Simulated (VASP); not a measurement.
# Ho3N (Fm-3m) in VASP: a series of runs

The runs below take Ho3N through relaxation of cell and atoms, with PBE.

Everything below comes from runs of VASP 6.6.1. Logs are shortened: lines on timing, memory, paths and dates and some standing lists are left out, and cuts for length are marked.

**1. The cell of the first run**

Symmetry: Fm-3m, No. 225, cubic system. The conventional cell has a = 6.844 Å, b = 6.844 Å, c = 6.844 Å, α = 90.00°, β = 90.00°, γ = 90.00°. Within 3.9 Å of Ho (site symmetry m-3m) lie 8 Ho at 2.96 Å and 6 N at 3.42 Å. Ho (site symmetry -43m) has 10 Ho at 2.96 to 3.42 Å and 4 N at 2.96 Å within 3.9 Å. N (site symmetry m-3m) has 14 Ho at 2.96 to 3.42 Å within 3.9 Å.

The cell was generated, and may not be a known phase.

**2. Relaxation of cell and atoms, PBE**

File INCAR:

```
ALGO = Normal
EDIFF = 1E-7
EDIFFG = -0.08
ENCUT = 600
GGA = PE
GGA_COMPAT = False
IBRION = 2
ISIF = 3
ISMEAR = 0
LASPH = True
LCHARG = False
LMAXMIX = 6
LREAL = False
LWAVE = False
NELM = 200
NELMIN = 4
NSW = 36
PREC = Accurate
SIGMA = 0.2
```

File KPOINTS:

```
k-points
0
Gamma
  5 5 5
```

File POSCAR:

```
Ho3N
1.0
    0.0000000000      3.4218763100      3.4218763100
    3.4218763100      0.0000000000      3.4218763100
    3.4218763100      3.4218763100      0.0000000000
Ho N
3 1
Direct
    0.5000000000      0.5000000000      0.5000000000
    0.7500000000      0.7500000000      0.7500000000
    0.2500000000      0.2500000000      0.2500000000
    0.0000000000      0.0000000000      0.0000000000
```

Potentials or basis: VASP PAW PBE potentials, release 64 (Ho_3, N), 4f in core.

The run is started by

```bash
$ cat potpaw_PBE.64/Ho_3/POTCAR potpaw_PBE.64/N/POTCAR > POTCAR
$ mpirun -np 1 vasp_std > vasp.out
```

OUTCAR:

```text
EDIFF = 1E-7
   EDIFFG = -0.08
   ENCUT = 600
   GGA = PE
   IBRION = 2
   ISIF = 3
   ISMEAR = 0
   LASPH = True
   LREAL = False
   NELM = 200
   NELMIN = 4
   NSW = 36
   PREC = Accurate

 ion  position               nearest neighbor table
   1  0.500  0.500  0.500-   3 2.96   3 2.96   3 2.96   2 2.96   3 2.96   2 2.96   2 2.96   2 2.96

   2  0.750  0.750  0.750-   1 2.96   1 2.96   1 2.96   1 2.96   3 3.42   3 3.42   3 3.42   3 3.42
                             3 3.42   3 3.42
   3  0.250  0.250  0.250-   1 2.96   1 2.96   1 2.96   1 2.96   2 3.42   2 3.42   2 3.42   2 3.42
                             2 3.42   2 3.42
   4  0.000  0.000  0.000-

  LATTYP: Found a face centered cubic cell.
 ALAT       =     6.8437526200

  Lattice vectors:

 A1 = (   0.0000000000,   3.4218763100,   3.4218763100)
 A2 = (   3.4218763100,   0.0000000000,   3.4218763100)
 A3 = (   3.4218763100,   3.4218763100,   0.0000000000)

Analysis of symmetry for initial positions (statically):
=====================================================================
 Subroutine PRICEL returns:
 Original cell was already a primitive cell.

 Routine SETGRP: Setting up the symmetry group for a
 face centered cubic supercell.

 Subroutine GETGRP returns: Found 48 space group operations
 (whereof 48 operations were pure point group operations)
 out of a pool of 48 trial point group operations.

The static configuration has the point symmetry O_h .

Analysis of symmetry for dynamics (positions and initial velocities):
=====================================================================
 Subroutine PRICEL returns:
 Original cell was already a primitive cell.

 Routine SETGRP: Setting up the symmetry group for a
 face centered cubic supercell.

 Subroutine GETGRP returns: Found 48 space group operations
 (whereof 48 operations were pure point group operations)
 out of a pool of 48 trial point group operations.

The dynamic configuration has the point symmetry O_h .

 Subroutine INISYM returns: Found 48 space group operations
 (whereof 48 operations are pure point group operations),
 and found     1 'primitive' translations

----------------------------------------------------------------------------------------

                                     Primitive cell

  volume of cell :      80.1351

  direct lattice vectors                    reciprocal lattice vectors
     0.000000000  3.421876310  3.421876310    -0.146118666  0.146118666  0.146118666
     3.421876310  0.000000000  3.421876310     0.146118666 -0.146118666  0.146118666
     3.421876310  3.421876310  0.000000000     0.146118666  0.146118666 -0.146118666

  length of vectors
     4.839263886  4.839263886  4.839263886     0.253084953  0.253084953  0.253084953

  position of ions in fractional coordinates (direct lattice)
     0.500000000  0.500000000  0.500000000
     0.750000000  0.750000000  0.750000000
     0.250000000  0.250000000  0.250000000
     0.000000000  0.000000000  0.000000000

  ion indices of the primitive-cell ions
   primitive index   ion index
                 1           1
                 2           2
                 3           3
                 4           4

----------------------------------------------------------------------------------------

 KPOINTS: k-points

Automatic generation of k-mesh.
 Grid dimensions read from file:
 generate k-points for:    5    5    5

 Generating k-lattice:

[... 47 lines left out ...]
   LREAL  =      F    real-space projection
   EDIFFG = -.8E-01   stopping-criterion for IOM
   NSW    =     36    number of steps for IOM
   IBRION =      2    ionic relax: 0-MD 1-quasi-New 2-CG
   NFREE  =      1    steps in history (QN), initial steepest desc. (CG)
   ISIF   =      3    stress and relaxation
   ISYM   =      2    0-nonsym 1-usesym 2-fastsym
   POTIM  = 0.5000    time-step for ionic-motion
   TEBEG  =    0.0;   TEEND  =   0.0 temperature during run
   PSTRESS=    0.0 pullay stress
   NELECT =      32.0000    total number of electrons
   NUPDOWN=      -1.0000    fix difference up-down
   EMIN   =  10.00;   EMAX   =-10.00  energy-range for DOS
   EFERMI =   0.00;   METHOD = LEGACY
   ISMEAR =     0;   SIGMA  =   0.20  broadening in eV -4-tet -1-fermi 0-gaus
   EFERMI_NEDOS =   21; number of points for ismear=-14 and -15
   IALGO  =     38    algorithm
   IMIX   =      4    mixing-type and parameters
     AMIX     =   0.40;   BMIX     =  1.00
     AMIX_MAG =   1.60;   BMIX_MAG =  1.00
  volume/ion in A,a.u.               =      20.03       135.19
  Fermi-wavevector in a.u.,A,eV,Ry     =   1.205546  2.278152 19.773913  1.453342
  Thomas-Fermi vector in A             =   2.341239
   LORBIT       =      0    0 simple, 1 ext, 2 COOP (PROOUT), +10 PAW based schemes
   GGA     = PE    functional components
   LHFCALC =     F    Hartree Fock is set to
   AEXX    =    0.0000 exact exchange contribution
   IVDW    =     0    specifies the selected vdW correction
   LEPSILON=     F    determine dielectric tensor
   LRPA    =     F    only Hartree local field effects (RPA)
 conjugate gradient relaxation of ions
 non-spin polarized calculation
 Gauss-broadening in eV      SIGMA  =   0.20
  energy-cutoff  :      600.00
  volume of cell :       80.14
 maximum number of plane-waves:      2694
   NGX = 19   NGY = 19   NGZ = 19

--------------------------------------- Ionic step        1  -------------------------------------------

 number of electron      32.0000001 magnetization

 Free energy of the ion-electron system (eV)
  ---------------------------------------------------
  ext. energy  EPLUGINS =         0.00000000
  ---------------------------------------------------
  free energy    TOTEN  =       -17.71158720 eV

  energy without entropy =      -17.62813315  energy(sigma->0) =      -17.66986018

------------------------ aborting loop because EDIFF is reached ----------------------------------------

  FORCE on cell =-STRESS in cart. coord.  units (eV):
  Direction    XX          YY          ZZ          XY          YZ          ZX
  --------------------------------------------------------------------------------------
  -------------------------------------------------------------------------------------
  Total        3.7776721      3.7776721      3.7776721      0.0000000      0.0000000     -0.0000000
  in kB       75.5286850     75.5286850     75.5286850      0.0000000      0.0000000     -0.0000000
  external PRESSURE =      75.5286850 kB  Pullay stress =       0.0000000 kB

 VOLUME and BASIS-vectors are now :
 -----------------------------------------------------------------------------
  energy-cutoff  :      600.00
  volume of cell :       80.14
      direct lattice vectors                 reciprocal lattice vectors
     0.000000000  3.421876310  3.421876310    -0.146118666  0.146118666  0.146118666
     3.421876310  0.000000000  3.421876310     0.146118666 -0.146118666  0.146118666
     3.421876310  3.421876310  0.000000000     0.146118666  0.146118666 -0.146118666

 POSITION                                       TOTAL-FORCE (eV/Angst)
 -----------------------------------------------------------------------------------
      3.42188      3.42188      3.42188        -0.000000      0.000000     -0.000000
      5.13281      5.13281      5.13281         0.000000     -0.000000      0.000000
      1.71094      1.71094      1.71094        -0.000000     -0.000000     -0.000000
      0.00000      0.00000      0.00000        -0.000000      0.000000     -0.000000
 -----------------------------------------------------------------------------------
    total drift:                               -0.000000      0.000000      0.000000

  FREE ENERGIE OF THE ION-ELECTRON SYSTEM (eV)
  ---------------------------------------------------
  free  energy   TOTEN  =       -17.7115872014 eV

  energy  without entropy=      -17.6281331496  energy(sigma->0) =      -17.66986018

--------------------------------------- Ionic step        2  -------------------------------------------

 number of electron      31.9999997 magnetization

 Free energy of the ion-electron system (eV)
  ---------------------------------------------------
  ext. energy  EPLUGINS =         0.00000000
  ---------------------------------------------------
  free energy    TOTEN  =       -17.95485322 eV

  energy without entropy =      -17.86258323  energy(sigma->0) =      -17.90871823

 E-fermi :   3.5405     XC(G=0): -10.4427

 val. band max:        3.4838049082   @ k =   0.4000   0.4000   0.0000
 cond. band min:       3.5543752246   @ k =  -0.4000   0.4000   0.0000
 fundamental gap:      0.0705703165
 Fermi energy:         3.5404819355

 k-point     1 :       0.0000    0.0000    0.0000
  band No.  band energies     occupation
      1     -20.7445      2.00000
      2     -20.7445      2.00000
      3     -20.7445      2.00000
      4     -20.5315      2.00000
      5     -20.5315      2.00000
      6     -20.5315      2.00000
[... 219 lines left out ...]
     19       4.8326      0.00000
     20       5.2248      0.00000

------------------------ aborting loop because EDIFF is reached ----------------------------------------

  FORCE on cell =-STRESS in cart. coord.  units (eV):
  Direction    XX          YY          ZZ          XY          YZ          ZX
  --------------------------------------------------------------------------------------
  -------------------------------------------------------------------------------------
  Total        0.0396394      0.0396394      0.0396394      0.0000000     -0.0000000      0.0000000
  in kB        0.6933721      0.6933721      0.6933721      0.0000000     -0.0000000      0.0000000
  external PRESSURE =       0.6933721 kB  Pullay stress =       0.0000000 kB

 VOLUME and BASIS-vectors are now :
 -----------------------------------------------------------------------------
  energy-cutoff  :      600.00
  volume of cell :       91.59
      direct lattice vectors                 reciprocal lattice vectors
     0.000000000  3.577781211  3.577781211    -0.139751419  0.139751419  0.139751419
     3.577781211  0.000000000  3.577781211     0.139751419 -0.139751419  0.139751419
     3.577781211  3.577781211  0.000000000     0.139751419  0.139751419 -0.139751419

 POSITION                                       TOTAL-FORCE (eV/Angst)
 -----------------------------------------------------------------------------------
      3.57778      3.57778      3.57778         0.000000     -0.000000      0.000000
      5.36667      5.36667      5.36667        -0.000000     -0.000000     -0.000000
      1.78889      1.78889      1.78889         0.000000      0.000000      0.000000
      7.15556      3.57778      3.57778         0.000000     -0.000000      0.000000
 -----------------------------------------------------------------------------------
    total drift:                               -0.000000      0.000000      0.000000

  FREE ENERGIE OF THE ION-ELECTRON SYSTEM (eV)
  ---------------------------------------------------
  free  energy   TOTEN  =       -17.9548532238 eV

  energy  without entropy=      -17.8625832349  energy(sigma->0) =      -17.90871823

 reached required accuracy - stopping structural energy minimisation
```

Wall time 40 s (1 thread of Intel Xeon 6975P-C (Granite Rapids), shared host); peak memory 0.24 GiB.

Results:

```
Free energy                           : -17.9549 eV
Relaxed volume                        : 22.90 Å³/atom
Relaxed cell                          : a = 5.060 Å, b = 5.060 Å, c = 5.060 Å, α = 60.00°, β = 60.00°, γ = 60.00°
Space group after relaxing (to 0.1 Å) : Fm-3m (No. 225)
Energy gained by relaxing             : 60.8 meV/atom
Ionic steps                           : 2
Pressure after relaxing               : 0.1 GPa
Band gap on the k mesh                : zero (bands 16 and 17 overlap by 0.26 eV)
```

Step by step:
| step | energy change (eV) | largest force (eV/Å) | pressure (GPa) | volume (Å³) |
| --- | --- | --- | --- | --- |
| 1 | 0.0000 | 0.0000 | 7.55 | 80.14 |
| 2 | -0.2433 | 0.0000 | 0.07 | 91.59 |

Final structure:
```yaml
crystal:
  lattice:
    - [0.00000, 3.57778, 3.57778]
    - [3.57778, 0.00000, 3.57778]
    - [3.57778, 3.57778, 0.00000]
  atoms:
    - { symbol: Ho, position: [0.50000, 0.50000, 0.50000] }
    - { symbol: Ho, position: [0.75000, 0.75000, 0.75000] }
    - { symbol: Ho, position: [0.25000, 0.25000, 0.25000] }
    - { symbol: N, position: [0.00000, 0.00000, 0.00000] }
```

Caveat: spin-orbit coupling is left out, which moves the levels of the heavy elements; the 4f electrons are frozen in the core, so they carry no moment and show no levels; the run has no spin polarisation.

**3. Relaxation of cell and atoms, PBE**

This run uses another cell than the first one, of 22.81 Å³/atom.

File INCAR:

```
SYSTEM = Ho3N
PREC = Accurate ; ENCUT = 600
EDIFF = 1E-7 ; ISMEAR = 0
SIGMA = 0.2 ; LREAL = .False.
LASPH = .True. ; NELM = 200
ALGO = Normal ; ISIF = 3
LWAVE = .False. ; LCHARG = .False.
GGA = PE ; IBRION = 2
NSW = 36 ; EDIFFG = -0.08
GGA_COMPAT = .False. ; NELMIN = 4
LMAXMIX = 6
```

File KPOINTS:

```
Automatic mesh
0
Gamma
  5 5 5
  0 0 0
```

File POSCAR:

```
Ho3N
1.0
    0.0000000000      3.5733679600      3.5733679600
    3.5733679600      0.0000000000      3.5733679600
    3.5733679600      3.5733679600      0.0000000000
Ho N
3 1
Direct
    0.2500000000      0.2500000000      0.2500000000
    0.0000000000      0.0000000000      0.0000000000
    0.7500000000      0.7500000000      0.7500000000
    0.5000000000      0.5000000000      0.5000000000
```

Potentials or basis: VASP PAW PBE potentials, release 64 (Ho_3, N), 4f in core.

The run is started by

```bash
$ cat potpaw_PBE.64/Ho_3/POTCAR potpaw_PBE.64/N/POTCAR > POTCAR
$ mpirun -np 1 vasp_std > vasp.out
```

It took 21 s on 1 thread of Intel Xeon 6975P-C (Granite Rapids), shared host; peak memory 0.24 GiB.

It converged, with:

| Quantity | Value |
| --- | --- |
| Free energy | -17.9575 eV |
| Pressure after relaxing | 0.2 GPa |
| Band gap on the k mesh | zero (bands 16 and 17 overlap by 0.25 eV) |

Final structure:
```yaml
crystal:
  lattice:
    - [0.00000, 3.57337, 3.57337]
    - [3.57337, 0.00000, 3.57337]
    - [3.57337, 3.57337, 0.00000]
  atoms:
    - { symbol: Ho, position: [0.25000, 0.25000, 0.25000] }
    - { symbol: Ho, position: [0.00000, 0.00000, 0.00000] }
    - { symbol: Ho, position: [0.75000, 0.75000, 0.75000] }
    - { symbol: N, position: [0.50000, 0.50000, 0.50000] }
```

Levels at points of the mesh, in eV from the Fermi level:
```tsv
k point	band 12	band 13	band 14	band 15	band 16	band 17	band 18	band 19	band 20
(0.00, 0.00, 0.00)	-2.47	-2.47	-2.47	-1.45	-1.45	0.85	0.85	0.85	2.46
```

Caveat: the relaxation stopped at its first step, so nothing moved; spin-orbit coupling is left out, which moves the levels of the heavy elements; the 4f electrons are frozen in the core, so they carry no moment and show no levels; the run has no spin polarisation. With open d or f shells a metallic result of PBE can be an artefact of self-interaction; +U or a hybrid may open a gap.

The gap in the log of VASP goes by the Fermi energy; the results here count the filled bands.